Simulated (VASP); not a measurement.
# Mg (Im-3m) in VASP: single point with PBEsol

Aim: the single point of Mg with PBEsol.

All numbers are computed with VASP 6.6.1; they aren't measurements. Logs are shortened: lines on timing, memory, paths and dates and some standing lists are left out, and cuts for length are marked.

## 1. The cell of the first run

The structure is cubic, space group Im-3m (No. 229). Conventional cell: a = 2.953 Å, b = 2.953 Å, c = 2.953 Å, α = 90.00°, β = 90.00°, γ = 90.00°. Mg (site symmetry m-3m) has 14 Mg at 2.56 to 2.95 Å within 3.4 Å.

This isn't the form of Mg at room conditions, which is hcp.

## 2. Single point, PBEsol

The input, INCAR:

```
SYSTEM = Mg
PREC = Accurate
ENCUT = 600
EDIFF = 1E-6
ISMEAR = -1
SIGMA = 0.02
LREAL = .False.
LASPH = .True.
NELM = 120
ALGO = Normal
ISIF = 2
LWAVE = .False.
LCHARG = .False.
GGA = PS
NBANDS = 18
GGA_COMPAT = .False.
```

The input, KPOINTS:

```
Automatic mesh
0
Gamma
  4 4 4
  0 0 0
```

The input, POSCAR:

```
Mg
1.0
   -2.9530000000      2.9530000000      2.9530000000
    2.9530000000     -2.9530000000      2.9530000000
    2.9530000000      2.9530000000     -2.9530000000
Mg
8
Direct
    0.0000000000      0.0000000000      0.0000000000
    0.0000000000      0.0000000000      0.5000000000
    0.0000000000      0.5000000000      0.0000000000
    0.0000000000      0.5000000000      0.5000000000
    0.5000000000      0.0000000000      0.0000000000
    0.5000000000      0.0000000000      0.5000000000
    0.5000000000      0.5000000000      0.0000000000
    0.5000000000      0.5000000000      0.5000000000
```

Potentials or basis: VASP PAW PBE potentials, release 64 (Mg).

The run is started by

```bash
$ cat potpaw_PBE.64/Mg/POTCAR > POTCAR
$ mpirun -np 1 vasp_std > vasp.out
```

OUTCAR:

```text
SYSTEM = Mg
   PREC = Accurate
   ENCUT = 600
   EDIFF = 1E-6
   ISMEAR = -1
   LREAL = .False.
   LASPH = .True.
   NELM = 120
   ISIF = 2
   GGA = PS

 ion  position               nearest neighbor table
   1  0.000  0.000  0.000-   2 2.56   3 2.56   5 2.56   8 2.56   2 2.56   3 2.56   5 2.56   8 2.56
                             7 2.95   4 2.95   4 2.95   6 2.95   7 2.95   6 2.95
   2  0.000  0.000  0.500-   1 2.56   4 2.56   6 2.56   7 2.56   1 2.56   4 2.56   6 2.56   7 2.56
                             5 2.95   3 2.95   8 2.95   5 2.95   8 2.95   3 2.95
   3  0.000  0.500  0.000-   1 2.56   4 2.56   6 2.56   7 2.56   4 2.56   1 2.56   7 2.56   6 2.56
                             5 2.95   2 2.95   8 2.95   8 2.95   5 2.95   2 2.95
   4  0.000  0.500  0.500-   2 2.56   3 2.56   5 2.56   8 2.56   3 2.56   2 2.56   8 2.56   5 2.56
                             7 2.95   1 2.95   1 2.95   7 2.95   6 2.95   6 2.95
   5  0.500  0.000  0.000-   1 2.56   4 2.56   6 2.56   7 2.56   6 2.56   7 2.56   1 2.56   4 2.56
                             2 2.95   8 2.95   8 2.95   2 2.95   3 2.95   3 2.95
   6  0.500  0.000  0.500-   2 2.56   3 2.56   5 2.56   8 2.56   5 2.56   8 2.56   2 2.56   3 2.56
                             7 2.95   7 2.95   4 2.95   1 2.95   4 2.95   1 2.95
   7  0.500  0.500  0.000-   2 2.56   3 2.56   5 2.56   8 2.56   8 2.56   5 2.56   3 2.56   2 2.56
                             6 2.95   6 2.95   4 2.95   4 2.95   1 2.95   1 2.95
   8  0.500  0.500  0.500-   1 2.56   4 2.56   6 2.56   7 2.56   7 2.56   6 2.56   4 2.56   1 2.56
                             3 2.95   5 2.95   2 2.95   3 2.95   2 2.95   5 2.95
[... 6 lines left out ...]
 A1 = (  -2.9530000000,   2.9530000000,   2.9530000000)
 A2 = (   2.9530000000,  -2.9530000000,   2.9530000000)
 A3 = (   2.9530000000,   2.9530000000,  -2.9530000000)

Analysis of symmetry for initial positions (statically):
=====================================================================
 Subroutine PRICEL returns following result:

  LATTYP: Found a body centered cubic cell.
 ALAT       =     2.9530000000

  Lattice vectors:

 A1 = (  -1.4765000000,   1.4765000000,   1.4765000000)
 A2 = (   1.4765000000,  -1.4765000000,   1.4765000000)
 A3 = (   1.4765000000,   1.4765000000,  -1.4765000000)

   8 primitive cells build up your supercell.

 Routine SETGRP: Setting up the symmetry group for a
 body centered cubic supercell.

 Subroutine GETGRP returns: Found 48 space group operations
 (whereof 48 operations were pure point group operations)
 out of a pool of 48 trial point group operations.

The static configuration has the point symmetry O_h .

Analysis of symmetry for dynamics (positions and initial velocities):
=====================================================================
 Subroutine PRICEL returns following result:
[... 112 lines left out ...]
   NUPDOWN=      -1.0000    fix difference up-down
   EMIN   =  10.00;   EMAX   =-10.00  energy-range for DOS
   EFERMI =   0.00;   METHOD = LEGACY
   ISMEAR =    -1;   SIGMA  =   0.02  broadening in eV -4-tet -1-fermi 0-gaus
   EFERMI_NEDOS =   21; number of points for ismear=-14 and -15
   IALGO  =     38    algorithm
   IMIX   =      4    mixing-type and parameters
     AMIX     =   0.40;   BMIX     =  1.00
     AMIX_MAG =   1.60;   BMIX_MAG =  1.00
  volume/ion in A,a.u.               =      12.88        86.89
  Fermi-wavevector in a.u.,A,eV,Ry     =   0.880031  1.663018 10.537098  0.774455
  Thomas-Fermi vector in A             =   2.000336
   LORBIT       =      0    0 simple, 1 ext, 2 COOP (PROOUT), +10 PAW based schemes
   GGA     = PS    functional components
   LHFCALC =     F    Hartree Fock is set to
   AEXX    =    0.0000 exact exchange contribution
   IVDW    =     0    specifies the selected vdW correction
   LEPSILON=     F    determine dielectric tensor
   LRPA    =     F    only Hartree local field effects (RPA)
 non-spin polarized calculation
  energy-cutoff  :      600.00
  volume of cell :      103.00
 maximum number of plane-waves:      3468
 NGX is ok and might be reduce to    42

 number of electron      16.0000000 magnetization

 Free energy of the ion-electron system (eV)
  ---------------------------------------------------
  ext. energy  EPLUGINS =         0.00000000
  ---------------------------------------------------
  free energy    TOTEN  =        -4.31621821 eV

  energy without entropy =       -4.31112422  energy(sigma->0) =       -4.31367122

 E-fermi :   6.4353     XC(G=0): -10.5764

 val. band max:        6.0669625948   @ k =   0.2500   0.0000   0.0000
 cond. band min:       6.4420414037   @ k =  -0.2500   0.2500   0.2500
 fundamental gap:      0.3750788090
 Fermi energy:         6.4353119374

 k-point     1 :       0.0000    0.0000    0.0000
  band No.  band energies     occupation
      1      -3.3363      2.00000
      2       4.1724      2.00000
      3       4.1724      2.00000
      4       4.1724      2.00000
      5       4.1724      2.00000
      6       4.1724      2.00000
[... 145 lines left out ...]
      5       0.8533      2.00000
      6       0.8533      2.00000
[... 10 lines left out ...]
     17      14.6891      0.00000
     18      14.6891      0.00000

------------------------ aborting loop because EDIFF is reached ----------------------------------------

  FORCE on cell =-STRESS in cart. coord.  units (eV):
  Direction    XX          YY          ZZ          XY          YZ          ZX
  --------------------------------------------------------------------------------------
  -------------------------------------------------------------------------------------
  Total       39.4181124     39.4181124     39.4181124      0.0000000      0.0000000      0.0000000
  in kB      613.1349512    613.1349512    613.1349512      0.0000000      0.0000000      0.0000000
  external PRESSURE =     613.1349512 kB  Pullay stress =       0.0000000 kB

 VOLUME and BASIS-vectors are now :
 -----------------------------------------------------------------------------
  energy-cutoff  :      600.00
  volume of cell :      103.00
      direct lattice vectors                 reciprocal lattice vectors
    -2.953000000  2.953000000  2.953000000     0.000000000  0.169319336  0.169319336
     2.953000000 -2.953000000  2.953000000     0.169319336  0.000000000  0.169319336
     2.953000000  2.953000000 -2.953000000     0.169319336  0.169319336  0.000000000

 POSITION                                       TOTAL-FORCE (eV/Angst)
 -----------------------------------------------------------------------------------
      0.00000      0.00000      0.00000         0.000000     -0.000000     -0.000000
      1.47650      1.47650     -1.47650         0.000000     -0.000000     -0.000000
      1.47650     -1.47650      1.47650        -0.000000     -0.000000     -0.000000
      2.95300      0.00000      0.00000         0.000000      0.000000      0.000000
     -1.47650      1.47650      1.47650         0.000000     -0.000000      0.000000
      0.00000      2.95300      0.00000         0.000000      0.000000      0.000000
      0.00000      0.00000      2.95300        -0.000000      0.000000     -0.000000
      1.47650      1.47650      1.47650        -0.000000      0.000000     -0.000000
 -----------------------------------------------------------------------------------
    total drift:                                0.000000      0.000000     -0.000000

  FREE ENERGIE OF THE ION-ELECTRON SYSTEM (eV)
  ---------------------------------------------------
  free  energy   TOTEN  =        -4.3162182113 eV

  energy  without entropy=       -4.3111242219  energy(sigma->0) =       -4.31367122
```

stdout:

```text
POSCAR found type information on POSCAR Mg
 POSCAR found :  1 types and       8 ions
 scaLAPACK will be used
 -----------------------------------------------------------------------------
|                                                                             |
|                                                                             |
|     You enforced a specific xc type in the INCAR file but a different       |
|     I HOPE YOU KNOW WHAT YOU ARE DOING!                                     |
|                                                                             |
 -----------------------------------------------------------------------------

 LDA part: xc-table for (Slater+PW92), standard interpolation
 POSCAR, INCAR and KPOINTS ok, starting setup
 FFT: planning ... GRIDC
 FFT: planning ... GRID_SOFT
 FFT: planning ... GRID
 WAVECAR not read
 entering main loop
```

Wall time 12 s (1 thread of Intel Xeon 6975P-C (Granite Rapids), shared host); peak memory 0.24 GiB.

What came out:

```yaml
Free_energy: -4.3162 eV
Pressure: 61.3 GPa
Band_gap_on_the_k_mesh: zero (bands 8 and 9 overlap by 2.15 eV)
```

Caveat: the k points lie up to 0.38 Å⁻¹ apart, too coarse for converged energies and pressures of a metal; the PAW data sets were made with another functional, which shifts forces and pressure a little.

The gap in the log of VASP goes by the Fermi energy; the results here count the filled bands.